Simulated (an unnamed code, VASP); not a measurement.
One calculation of In2O, two programs

```
CELL_PARAMETERS angstrom
0.00000 3.93834 3.93834
3.93834 0.00000 3.93834
3.93834 3.93834 0.00000
ATOMIC_POSITIONS crystal
In 0.62500 0.62500 0.62500
In 0.12500 0.62500 0.62500
In 0.62500 0.62500 0.12500
In 0.62500 0.12500 0.62500
O 0.00000 0.00000 0.00000
O 0.25000 0.25000 0.25000
```

Change from the starting cell: species swapped into the MgCu2 type (Fd-3m, No. 227).

Alike in both runs: task relaxation of cell and atoms; functional PBE; k mesh 4 × 4 × 4; occupations gaussian, width 0.1 eV; no spin polarisation.

|  | VASP | unnamed code |
| --- | --- | --- |
| version | VASP 6.6.1 | unnamed code |
| potentials or method | VASP PAW PBE potentials, release 64 (In_d, O), cutoff 600 eV | scalar-relativistic, plane waves, PAW |
| valence electrons in the cell | 64 | 64 |

```tsv
	VASP	unnamed code	unnamed code less VASP
gap on the k mesh at the Fermi level, each at its own relaxed structure (eV)	none	none	-
relaxed volume (Å³/atom)	23.75	23.69	-0.066
relaxed cell length with the largest relative difference (Å)	5.863	5.858	-0.0054
```

A gap of «none» marks a metal or a gap that the smearing closes.

Noted on VASP's run: the volume moved by over 15 %.

Time and hardware:

- unnamed code: 14 s of wall time on 1 thread of an Arm Neoverse V2, started by `dft run input.yaml --threads 1 --pin off --max-ram 2048MiB --backend cpu --events-out ev --progress --plain --runs-dir out`.

Each run was timed once on a shared host, so it is rough. The unnamed code's time covers its whole relaxation, of 5 steps. The unnamed code was a development build. These times show the scale of the cost.
